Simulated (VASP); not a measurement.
# SnO (Cmce) in VASP: single point with PBEsol

Aim: the single point of SnO with PBEsol.

Program: VASP 6.6.1. These are calculated values, not measurements. Logs are shortened: lines on timing, memory, paths and dates and some standing lists are left out, and cuts for length are marked.

## 1. The cell of the first run

It takes space group Cmce (No. 64, orthorhombic). The conventional cell has a = 5.474 Å, b = 5.476 Å, c = 10.222 Å, α = 90.00°, β = 90.00°, γ = 90.00°. Within 3.0 Å of Sn (site symmetry m) lie 4 O at 2.25 to 2.26 Å. Within 3.0 Å of O (site symmetry 2) lie 4 Sn at 2.25 to 2.26 Å and 4 O at 2.74 Å.

## 2. Single point, PBEsol

INCAR

```
PREC     = Accurate       # precision mode
ENCUT    = 1340           # plane-wave cutoff, eV
EDIFF    = 1E-6           # SCF threshold, eV
ISMEAR   = 0              # smearing method
SIGMA    = 0.01           # smearing width, eV
LREAL    = F              # projectors in reciprocal space
LASPH    = T              # aspherical terms in the spheres
NELM     = 120            # most SCF steps
ALGO     = Normal         # electronic algorithm
ISIF     = 2              # what is computed and relaxed
LWAVE    = F              # write WAVECAR
LCHARG   = T              # write CHGCAR
GGA      = PS             # functional
LELF     = T              # ELF
LVHAR    = T            
NBANDS   = 50             # bands
GGA_COMPAT= F
```

KPOINTS

```
Automatic mesh
0
Gamma
  5 5 2
```

POSCAR

```
SnO
1.0
    2.7369120000     -2.7377960000      0.0000000000
    2.7369120000      2.7377960000      0.0000000000
    0.0000000000      0.0000000000     10.2219600000
Sn O
4 4
Direct
    0.7365470000      0.2634530000      0.8638580000
    0.2634530000      0.7365470000      0.1361420000
    0.7634530000      0.2365470000      0.3638580000
    0.2365470000      0.7634530000      0.6361420000
    0.2619440000      0.2380560000      0.2500000000
    0.7380560000      0.7619440000      0.7500000000
    0.2380560000      0.2619440000      0.7500000000
    0.7619440000      0.7380560000      0.2500000000
```

Potentials or basis: VASP PAW PBE potentials, release 64 (Sn_d, O_h).

Started as:

```console
$ cat potpaw_PBE.64/Sn_d/POTCAR potpaw_PBE.64/O_h/POTCAR > POTCAR
$ mpirun -np 1 vasp_std > vasp.out
```

OUTCAR:

```text
PREC = Accurate
   ENCUT = 1340
   EDIFF = 1E-6
   ISMEAR = 0
   LREAL = F
   LASPH = T
   NELM = 120
   ISIF = 2
   GGA = PS

 ion  position               nearest neighbor table
   1  0.737  0.263  0.864-   6 2.25   7 2.25   7 2.26   6 2.26   4 3.59   4 3.59   4 3.59   4 3.59

   2  0.263  0.737  0.136-   5 2.25   8 2.25   5 2.26   8 2.26   3 3.59   3 3.59   3 3.59   3 3.59

   3  0.763  0.237  0.364-   5 2.25   8 2.25   8 2.26   5 2.26   2 3.59   2 3.59   2 3.59   2 3.59

   4  0.237  0.763  0.636-   6 2.25   7 2.25   6 2.26   7 2.26   1 3.59   1 3.59   1 3.59   1 3.59

   5  0.262  0.238  0.250-   2 2.25   3 2.25   3 2.26   2 2.26
   6  0.738  0.762  0.750-   1 2.25   4 2.25   1 2.26   4 2.26
   7  0.238  0.262  0.750-   1 2.25   4 2.25   4 2.26   1 2.26
   8  0.762  0.738  0.250-   2 2.25   3 2.25   2 2.26   3 2.26

  LATTYP: Found a base centered orthorhombic cell.
 ALAT       =     5.4738240000
 B/A-ratio  =     1.0003229918
 C/A-ratio  =     1.8674257704

  Lattice vectors:

 A1 = (   2.7369120000,  -2.7377960000,   0.0000000000)
 A2 = (   2.7369120000,   2.7377960000,   0.0000000000)
 A3 = (   0.0000000000,   0.0000000000,  10.2219600000)

Analysis of symmetry for initial positions (statically):
=====================================================================
 Subroutine PRICEL returns:
 Original cell was already a primitive cell.

 Routine SETGRP: Setting up the symmetry group for a
 base centered orthorhombic supercell.

 Subroutine GETGRP returns: Found  8 space group operations
 (whereof  4 operations were pure point group operations)
 out of a pool of  8 trial point group operations.

The static configuration has the point symmetry C_2h.
 The point group associated with its full space group is D_2h.

Analysis of symmetry for dynamics (positions and initial velocities):
=====================================================================
 Subroutine PRICEL returns:
 Original cell was already a primitive cell.

 Routine SETGRP: Setting up the symmetry group for a
 base centered orthorhombic supercell.

 Subroutine GETGRP returns: Found  8 space group operations
 (whereof  4 operations were pure point group operations)
 out of a pool of  8 trial point group operations.

The dynamic configuration has the point symmetry C_2h.
 The point group associated with its full space group is D_2h.

 Subroutine INISYM returns: Found  8 space group operations
 (whereof  4 operations are pure point group operations),
 and found     1 'primitive' translations

----------------------------------------------------------------------------------------

                                     Primitive cell

  volume of cell :     153.1885

  direct lattice vectors                    reciprocal lattice vectors
     2.736912000 -2.737796000  0.000000000     0.182687642 -0.182628655  0.000000000
     2.736912000  2.737796000  0.000000000     0.182687642  0.182628655  0.000000000
     0.000000000  0.000000000 10.221960000     0.000000000  0.000000000  0.097828596

  length of vectors
     3.871203202  3.871203202 10.221960000     0.258317634  0.258317634  0.097828596

  position of ions in fractional coordinates (direct lattice)
     0.736547000  0.263453000  0.863858000
     0.263453000  0.736547000  0.136142000
     0.763453000  0.236547000  0.363858000
     0.236547000  0.763453000  0.636142000
     0.261944000  0.238056000  0.250000000
     0.738056000  0.761944000  0.750000000
     0.238056000  0.261944000  0.750000000
     0.761944000  0.738056000  0.250000000

  ion indices of the primitive-cell ions
   primitive index   ion index
                 1           1
                 2           2
                 3           3
                 4           4
                 5           5
                 6           6
                 7           7
                 8           8

----------------------------------------------------------------------------------------

 KPOINTS: Automatic mesh

Automatic generation of k-mesh.
 Grid dimensions read from file:
 generate k-points for:    5    5    2

 Generating k-lattice:

  Cartesian coordinates                     Fractional coordinates (reciprocal lattice)
     0.036537528 -0.036525731  0.000000000     0.200000000  0.000000000  0.000000000
     0.036537528  0.036525731  0.000000000     0.000000000  0.200000000  0.000000000
     0.000000000  0.000000000  0.048914298     0.000000000  0.000000000  0.500000000

  Length of vectors
     0.051663527  0.051663527  0.048914298

  Shift w.r.t. Gamma in fractional coordinates (k-lattice)
     0.000000000  0.000000000  0.000000000

 Subroutine IBZKPT returns following result:
 ===========================================

 Found     18 irreducible k-points:

 Following reciprocal coordinates:
            Coordinates               Weight
  0.000000  0.000000  0.000000      1.000000
  0.200000 -0.000000  0.000000      4.000000
  0.400000  0.000000  0.000000      4.000000
  0.200000  0.200000  0.000000      2.000000
  0.400000  0.200000  0.000000      4.000000
 -0.400000  0.200000  0.000000      4.000000
[... 10 lines left out ...]
  0.400000  0.400000  0.500000      2.000000
 -0.400000  0.400000  0.500000      2.000000
   k-points           NKPTS =     18   k-points in BZ     NKDIM =     18   number of bands    NBANDS=     50
   number of dos      NEDOS =    301   number of ions     NIONS =      8
   total plane-waves  NPLWV = 290304
   dimension x,y,z NGX =    48 NGY =   48 NGZ =  126
   dimension x,y,z NGXF=    96 NGYF=   96 NGZF=  252
   ions per type =               4   4
   NGX,Y,Z   is equivalent  to a cutoff of  20.61, 20.61, 20.49 a.u.
   NGXF,Y,Z  is equivalent  to a cutoff of  41.23, 41.23, 40.98 a.u.
 SYSTEM =  unknown system
   PREC   = accura    normal or accurate (medium, high low for compatibility)
   ISTART =      0    job   : 0-new  1-cont  2-samecut
   ICHARG =      2    charge: 1-file 2-atom 10-const
   ISPIN  =      1    spin polarized calculation?
   LNONCOLLINEAR =      F non collinear calculations
   LSORBIT =      F    spin-orbit coupling
   LASPH  =      T    aspherical Exc in radial PAW
   ENCUT  = 1340.0 eV  98.49 Ry    9.92 a.u.  11.55 11.55 30.51*2*pi/ulx,y,z
   NELM   =    120;   NELMIN=  2; NELMDL= -5     # of ELM steps
   EDIFF  = 0.1E-05   stopping-criterion for ELM
   LREAL  =      F    real-space projection
   EDIFFG = 0.1E-04   stopping-criterion for IOM
   NSW    =      0    number of steps for IOM
   IBRION =     -1    ionic relax: 0-MD 1-quasi-New 2-CG
   NFREE  =      0    steps in history (QN), initial steepest desc. (CG)
   ISIF   =      2    stress and relaxation
   ISYM   =      2    0-nonsym 1-usesym 2-fastsym
   POTIM  = 0.5000    time-step for ionic-motion
   TEBEG  =    0.0;   TEEND  =   0.0 temperature during run
   PSTRESS=    0.0 pullay stress
   NELECT =      80.0000    total number of electrons
   NUPDOWN=      -1.0000    fix difference up-down
   EMIN   =  10.00;   EMAX   =-10.00  energy-range for DOS
   EFERMI =   0.00;   METHOD = LEGACY
   ISMEAR =     0;   SIGMA  =   0.01  broadening in eV -4-tet -1-fermi 0-gaus
   EFERMI_NEDOS =   21; number of points for ismear=-14 and -15
   IALGO  =     38    algorithm
   IMIX   =      4    mixing-type and parameters
     AMIX     =   0.40;   BMIX     =  1.00
     AMIX_MAG =   1.60;   BMIX_MAG =  1.00
  volume/ion in A,a.u.               =      19.15       129.22
  Fermi-wavevector in a.u.,A,eV,Ry     =   1.318346  2.491313 23.647424  1.738037
  Thomas-Fermi vector in A             =   2.448323
   LORBIT       =      0    0 simple, 1 ext, 2 COOP (PROOUT), +10 PAW based schemes
   GGA     = PS    functional components
   LHFCALC =     F    Hartree Fock is set to
   AEXX    =    0.0000 exact exchange contribution
   IVDW    =     0    specifies the selected vdW correction
   LEPSILON=     F    determine dielectric tensor
   LRPA    =     F    only Hartree local field effects (RPA)
 non-spin polarized calculation
 Gauss-broadening in eV      SIGMA  =   0.01
  energy-cutoff  :     1340.00
  volume of cell :      153.19
 maximum number of plane-waves:     17110
 NGX is ok and might be reduce to    48

 number of electron      80.0000005 magnetization

 Free energy of the ion-electron system (eV)
  ---------------------------------------------------
  ext. energy  EPLUGINS =         0.00000000
  ---------------------------------------------------
  free energy    TOTEN  =       -48.30810208 eV

  energy without entropy =      -48.30810208  energy(sigma->0) =      -48.30810208

 E-fermi :   6.0977     XC(G=0):  -9.9985

 val. band max:        6.0419785519   @ k =   0.0000   0.0000   0.0000
 cond. band min:       6.9487732660   @ k =  -0.4000   0.4000   0.0000
 fundamental gap:      0.9067947141
 Fermi energy:         6.0977427404

 k-point     1 :       0.0000    0.0000    0.0000
  band No.  band energies     occupation
      1     -15.5477      2.00000
      2     -15.5392      2.00000
      3     -15.1963      2.00000
      4     -15.1877      2.00000
      5     -15.1830      2.00000
      6     -15.1822      2.00000
[... 42 lines left out ...]
     49      11.4343      0.00000
     50      11.4633      0.00000

 k-point     2 :       0.2000   -0.0000    0.0000
  band No.  band energies     occupation
      1     -15.5287      2.00000
      2     -15.5235      2.00000
      3     -15.2300      2.00000
      4     -15.2148      2.00000
      5     -15.1787      2.00000
      6     -15.1765      2.00000
[... 42 lines left out ...]
     49      11.3190      0.00000
     50      11.7004      0.00000

 k-point     3 :       0.4000    0.0000    0.0000
  band No.  band energies     occupation
      1     -15.4776      2.00000
      2     -15.4737      2.00000
      3     -15.3796      2.00000
      4     -15.3675      2.00000
      5     -15.1824      2.00000
      6     -15.1770      2.00000
[... 784 lines left out ...]
     49      11.5084      0.00000
     50      11.5084      0.00000

 k-point    18 :      -0.4000    0.4000    0.5000
  band No.  band energies     occupation
      1     -15.4825      2.00000
      2     -15.4825      2.00000
      3     -15.4557      2.00000
      4     -15.4557      2.00000
      5     -15.1634      2.00000
      6     -15.1634      2.00000
[... 42 lines left out ...]
     49      11.5206      0.00000
     50      11.5206      0.00000

------------------------ aborting loop because EDIFF is reached ----------------------------------------

  FORCE on cell =-STRESS in cart. coord.  units (eV):
  Direction    XX          YY          ZZ          XY          YZ          ZX
  --------------------------------------------------------------------------------------
  -------------------------------------------------------------------------------------
  Total       -3.9643394     -3.9608706     -3.2674388      0.0000000      0.0000000      0.0000000
  in kB      -41.4624844    -41.4262046    -34.1736964      0.0000000      0.0000000      0.0000000
  external PRESSURE =     -39.0207951 kB  Pullay stress =       0.0000000 kB

 VOLUME and BASIS-vectors are now :
 -----------------------------------------------------------------------------
  energy-cutoff  :     1340.00
  volume of cell :      153.19
      direct lattice vectors                 reciprocal lattice vectors
     2.736912000 -2.737796000  0.000000000     0.182687642 -0.182628655  0.000000000
     2.736912000  2.737796000  0.000000000     0.182687642  0.182628655  0.000000000
     0.000000000  0.000000000 10.221960000     0.000000000  0.000000000  0.097828596

 POSITION                                       TOTAL-FORCE (eV/Angst)
 -----------------------------------------------------------------------------------
      2.73691     -1.29523      8.83032         0.000000     -0.042494     -0.315084
      2.73691      1.29523      1.39164         0.000000      0.042494      0.315084
      2.73691     -1.44256      3.71934         0.000000      0.042494     -0.315084
      2.73691      1.44256      6.50262         0.000000     -0.042494      0.315084
      1.36846     -0.06540      2.55549         0.000000      0.000807      0.000000
      4.10537      0.06540      7.66647         0.000000     -0.000807      0.000000
      1.36846      0.06540      7.66647         0.000000     -0.000807      0.000000
      4.10537     -0.06540      2.55549         0.000000      0.000807      0.000000
 -----------------------------------------------------------------------------------
    total drift:                               -0.000000     -0.000000      0.000000

  FREE ENERGIE OF THE ION-ELECTRON SYSTEM (eV)
  ---------------------------------------------------
  free  energy   TOTEN  =       -48.3081020786 eV

  energy  without entropy=      -48.3081020786  energy(sigma->0) =      -48.30810208
```

It took 6 min on 1 thread of Intel Xeon 6975P-C (Granite Rapids), shared host; peak memory 0.86 GiB.

What came out:

```
Free energy            : -48.3081 eV
Pressure               : -3.9 GPa
Largest force          : 0.318 eV/Å
Band gap on the k mesh : 0.91 eV
```

Forces on the atoms (eV/Å):
```
Sn   0.000 -0.042 -0.315
Sn   0.000  0.042  0.315
Sn   0.000  0.042 -0.315
Sn   0.000 -0.042  0.315
O    0.000  0.001  0.000
O    0.000 -0.001  0.000
O    0.000 -0.001  0.000
O    0.000  0.001  0.000
```

Levels at points of the mesh, in eV from the valence-band top:
```tsv
k point	band 36	band 37	band 38	band 39	band 40	band 41	band 42	band 43	band 44	band 45
(0.00, 0.00, 0.00)	-2.84	-2.83	-2.82	-1.91	0.00	1.63	1.83	3.32	3.33	3.73
(0.00, 0.00, 0.50)	-2.84	-2.83	-2.83	-0.68	-0.68	1.60	1.60	3.82	3.82	3.83
```

Caveat: the cell stands under tension; the PAW data sets were made with another functional, which shifts forces and pressure a little; spin-orbit coupling is left out, which moves the levels of the heavy elements.
